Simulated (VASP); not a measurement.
# CrCuO2 (R-3m) in VASP: single point with PBE

Aim: the single point of CrCuO2 with PBE.

Everything below comes from runs of VASP 6.6.1. Logs are shortened: lines on timing, memory, paths and dates and some standing lists are left out, and cuts for length are marked.

## 1. The cell of the first run

It takes space group R-3m (No. 166, trigonal). Conventional cell: a = 3.013 Å, b = 3.013 Å, c = 17.113 Å, α = 90.00°, β = 90.00°, γ = 120.00°. Within 2.7 Å of Cr (site symmetry -3m) lie 6 O at 2.00 Å. Cu (site symmetry -3m) has 2 O at 1.86 Å within 2.5 Å. Within 2.5 Å of O (site symmetry 3m) lie 1 Cu at 1.86 Å and 3 Cr at 2.00 Å.

## 2. Single point, PBE

Input file INCAR:

```
ALGO = Normal
EDIFF = 1E-6
ENCUT = 600
GGA = PE
GGA_COMPAT = F
ISIF = 2
ISMEAR = 0
LASPH = T
LCHARG = F
LREAL = F
LWAVE = F
NBANDS = 26
NELM = 120
PREC = Accurate
SIGMA = 0.05
```

Input file KPOINTS:

```
k-points
0
Gamma
  14 14 14
```

Input file POSCAR:

```
CrCuO2
1.0
    1.5062681718      0.8696443345      5.7042188732
   -1.5062681718      0.8696443345      5.7042188732
    0.0000000000     -1.7392886689      5.7042188732
Cr Cu O
1 1 2
Direct
    0.5000000000      0.5000000000      0.5000000000
    0.0000000000      0.0000000000      0.0000000000
    0.1084328762      0.1084328762      0.1084328762
    0.8915671238      0.8915671238      0.8915671238
```

Potentials or basis: VASP PAW PBE potentials, release 64 (Cr_pv, Cu, O).

Run with:

```console
> cat potpaw_PBE.64/Cr_pv/POTCAR potpaw_PBE.64/Cu/POTCAR potpaw_PBE.64/O/POTCAR > POTCAR
> mpirun -np 1 vasp_std > vasp.out
```

OUTCAR:

```text
EDIFF = 1E-6
   ENCUT = 600
   GGA = PE
   ISIF = 2
   ISMEAR = 0
   LASPH = T
   LREAL = F
   NELM = 120
   PREC = Accurate

 ion  position               nearest neighbor table
   1  0.500  0.500  0.500-   3 2.00   3 2.00   4 2.00   4 2.00   3 2.00   4 2.00
   2  0.000  0.000  0.000-   3 1.86   4 1.86
   3  0.108  0.108  0.108-   2 1.86   1 2.00   1 2.00   1 2.00
   4  0.892  0.892  0.892-   2 1.86   1 2.00   1 2.00   1 2.00

  LATTYP: Found a trigonal (rhomboedric) cell.
 ALAT       =     5.9634921000
 COS(alpha) =     0.8724051053

  Lattice vectors:

 A1 = (   1.5062681718,   0.8696443345,   5.7042188732)
 A2 = (  -1.5062681718,   0.8696443345,   5.7042188732)
 A3 = (   0.0000000000,  -1.7392886689,   5.7042188732)

Analysis of symmetry for initial positions (statically):
=====================================================================
 Subroutine PRICEL returns:
 Original cell was already a primitive cell.

 Routine SETGRP: Setting up the symmetry group for a
 trigonal (rhombohedral) supercell.

 Subroutine GETGRP returns: Found 12 space group operations
 (whereof 12 operations were pure point group operations)
 out of a pool of 12 trial point group operations.

The static configuration has the point symmetry D_3d.

Analysis of symmetry for dynamics (positions and initial velocities):
=====================================================================
 Subroutine PRICEL returns:
 Original cell was already a primitive cell.

 Routine SETGRP: Setting up the symmetry group for a
 trigonal (rhombohedral) supercell.

 Subroutine GETGRP returns: Found 12 space group operations
 (whereof 12 operations were pure point group operations)
 out of a pool of 12 trial point group operations.

The dynamic configuration has the point symmetry D_3d.

 Subroutine INISYM returns: Found 12 space group operations
 (whereof 12 operations are pure point group operations),
 and found     1 'primitive' translations

----------------------------------------------------------------------------------------

                                     Primitive cell

  volume of cell :      44.8323

  direct lattice vectors                    reciprocal lattice vectors
     1.506268172  0.869644335  5.704218873     0.331946203  0.191649230  0.058436280
[... 86 lines left out ...]
   LSORBIT =      F    spin-orbit coupling
   LASPH  =      T    aspherical Exc in radial PAW
   ENCUT  =  600.0 eV  44.10 Ry    6.64 a.u.  11.91 11.91 11.91*2*pi/ulx,y,z
   NELM   =    120;   NELMIN=  2; NELMDL= -5     # of ELM steps
   EDIFF  = 0.1E-05   stopping-criterion for ELM
   LREAL  =      F    real-space projection
   EDIFFG = 0.1E-04   stopping-criterion for IOM
   NSW    =      0    number of steps for IOM
   IBRION =     -1    ionic relax: 0-MD 1-quasi-New 2-CG
   NFREE  =      0    steps in history (QN), initial steepest desc. (CG)
   ISIF   =      2    stress and relaxation
   ISYM   =      2    0-nonsym 1-usesym 2-fastsym
   POTIM  = 0.5000    time-step for ionic-motion
   TEBEG  =    0.0;   TEEND  =   0.0 temperature during run
   PSTRESS=    0.0 pullay stress
   NELECT =      35.0000    total number of electrons
   NUPDOWN=      -1.0000    fix difference up-down
   EMIN   =  10.00;   EMAX   =-10.00  energy-range for DOS
   EFERMI =   0.00;   METHOD = LEGACY
   ISMEAR =     0;   SIGMA  =   0.05  broadening in eV -4-tet -1-fermi 0-gaus
   EFERMI_NEDOS =   21; number of points for ismear=-14 and -15
   IALGO  =     38    algorithm
   IMIX   =      4    mixing-type and parameters
     AMIX     =   0.40;   BMIX     =  1.00
     AMIX_MAG =   1.60;   BMIX_MAG =  1.00
  volume/ion in A,a.u.               =      11.21        75.64
  Fermi-wavevector in a.u.,A,eV,Ry     =   1.507418  2.848607 30.916643  2.272309
  Thomas-Fermi vector in A             =   2.618007
   LORBIT       =      0    0 simple, 1 ext, 2 COOP (PROOUT), +10 PAW based schemes
   GGA     = PE    functional components
   LHFCALC =     F    Hartree Fock is set to
   AEXX    =    0.0000 exact exchange contribution
   IVDW    =     0    specifies the selected vdW correction
   LEPSILON=     F    determine dielectric tensor
   LRPA    =     F    only Hartree local field effects (RPA)
 non-spin polarized calculation
 Gauss-broadening in eV      SIGMA  =   0.05
  energy-cutoff  :      600.00
  volume of cell :       44.83
 maximum number of plane-waves:      1520
   NGX = 23   NGY = 23   NGZ = 23

 number of electron      34.9999995 magnetization

 Free energy of the ion-electron system (eV)
  ---------------------------------------------------
  ext. energy  EPLUGINS =         0.00000000
  ---------------------------------------------------
  free energy    TOTEN  =       -27.46954171 eV

  energy without entropy =      -27.46091921  energy(sigma->0) =      -27.46523046

 E-fermi :   6.2269     XC(G=0): -11.4983

 val. band max:        6.2248552196   @ k =  -0.4286   0.2857   0.2143
 cond. band min:       6.2291919423   @ k =   0.2143   0.1429   0.1429
 fundamental gap:      0.0043367227
 Fermi energy:         6.2269469723

 k-point     1 :       0.0000    0.0000    0.0000
  band No.  band energies     occupation
      1     -37.7133      2.00000
      2     -37.7133      2.00000
      3     -37.5090      2.00000
      4     -14.4858      2.00000
      5     -13.0265      2.00000
      6      -2.2566      2.00000
[... 685 lines left out ...]
     25      15.8237      0.00000
     26      16.8328      0.00000

 [... further k-points ...]

------------------------ aborting loop because EDIFF is reached ----------------------------------------

  FORCE on cell =-STRESS in cart. coord.  units (eV):
  Direction    XX          YY          ZZ          XY          YZ          ZX
  --------------------------------------------------------------------------------------
  -------------------------------------------------------------------------------------
  Total       -3.5216227     -3.5216227      1.3334827      0.0000000      0.0000000      0.0000000
  in kB     -125.8525449   -125.8525449     47.6547892      0.0000000      0.0000000      0.0000000
  external PRESSURE =     -68.0167669 kB  Pullay stress =       0.0000000 kB

 VOLUME and BASIS-vectors are now :
 -----------------------------------------------------------------------------
  energy-cutoff  :      600.00
  volume of cell :       44.83
      direct lattice vectors                 reciprocal lattice vectors
     1.506268172  0.869644335  5.704218873     0.331946203  0.191649230  0.058436280
    -1.506268172  0.869644335  5.704218873    -0.331946203  0.191649230  0.058436280
     0.000000000 -1.739288669  5.704218873     0.000000000 -0.383298459  0.058436280

 POSITION                                       TOTAL-FORCE (eV/Angst)
 -----------------------------------------------------------------------------------
      0.00000      0.00000      8.55633         0.000000     -0.000000     -0.000000
      0.00000      0.00000      0.00000        -0.000000      0.000000     -0.000000
      0.00000      0.00000      1.85557        -0.000000     -0.000000     -0.321876
      0.00000      0.00000     15.25708        -0.000000      0.000000      0.321876
 -----------------------------------------------------------------------------------
    total drift:                               -0.000000     -0.000000      0.000000

  FREE ENERGIE OF THE ION-ELECTRON SYSTEM (eV)
  ---------------------------------------------------
  free  energy   TOTEN  =       -27.4695417132 eV

  energy  without entropy=      -27.4609192054  energy(sigma->0) =      -27.46523046
```

OSZICAR:

```text
N       E                     dE             d eps       ncg     rms          rms(c)
DAV:   1     0.377718074007E+03    0.37772E+03   -0.20010E+04 15800   0.199E+03
DAV:   2     0.547900197352E+01   -0.37224E+03   -0.34868E+03 15418   0.451E+02
DAV:   3    -0.330934402997E+02   -0.38572E+02   -0.37113E+02 18406   0.153E+02
DAV:   4    -0.343593984787E+02   -0.12660E+01   -0.12600E+01 17970   0.286E+01
DAV:   5    -0.344085569191E+02   -0.49158E-01   -0.49099E-01 22026   0.554E+00    0.226E+01
DAV:   6    -0.306422849763E+02    0.37663E+01   -0.43951E+01 19940   0.999E+01    0.183E+01
DAV:   7    -0.283920498884E+02    0.22502E+01   -0.24999E+01 20438   0.644E+01    0.976E+00
DAV:   8    -0.276309506153E+02    0.76110E+00   -0.54442E+00 21848   0.350E+01    0.498E+00
DAV:   9    -0.275026433948E+02    0.12831E+00   -0.66963E-01 21458   0.130E+01    0.200E+00
DAV:  10    -0.274695032911E+02    0.33140E-01   -0.15612E-01 21106   0.498E+00    0.456E-01
DAV:  11    -0.274695814645E+02   -0.78173E-04   -0.10933E-02 20982   0.101E+00    0.153E-01
DAV:  12    -0.274695911440E+02   -0.96795E-05   -0.10766E-03 21338   0.654E-01    0.122E-01
DAV:  13    -0.274695477254E+02    0.43419E-04   -0.50342E-04 20748   0.342E-01    0.190E-02
DAV:  14    -0.274695422864E+02    0.54390E-05   -0.22120E-05 22912   0.728E-02    0.123E-02
DAV:  15    -0.274695417132E+02    0.57316E-06   -0.79252E-06 16354   0.212E-02
   1 F= -.27469542E+02 E0= -.27465230E+02  d E =-.862251E-02
```

stdout:

```text
POSCAR found type information on POSCAR CrCuO
 POSCAR found :  3 types and       4 ions
 scaLAPACK will be used
 LDA part: xc-table for (Slater+PW92), standard interpolation
 POSCAR, INCAR and KPOINTS ok, starting setup
 FFT: planning ... GRIDC
 FFT: planning ... GRID_SOFT
 FFT: planning ... GRID
 WAVECAR not read
 entering main loop
```

Run time: 8 min. Hardware: 1 thread of Intel Xeon 6975P-C (Granite Rapids), shared host; peak memory 0.64 GiB.

Results:

```yaml
Free_energy: -27.4695 eV
Pressure: -6.8 GPa
Largest_force: 0.322 eV/Å
Band_gap_on_the_k_mesh: zero (an odd number of electrons rules out a gap without spin polarisation)
```

Forces in eV/Å, atoms in the order of the input:
```
Cr   0.000  0.000  0.000
Cu   0.000  0.000  0.000
O    0.000  0.000 -0.322
O    0.000  0.000  0.322
```

Stress tensor (GPa, compression positive):
```
-12.59   0.00   0.00
  0.00 -12.59   0.00
  0.00   0.00   4.77
```

Caveat: the cell stands under tension; an odd number of electrons without spin polarisation forces a metal; a magnetic or distorted state may lie lower; the run has no spin polarisation; semilocal functionals often make such compounds metallic where correlation or magnetic order opens a gap, which also shifts bond lengths. Spin polarisation is off, so any magnetic state and its effect on volume and gap are missing.
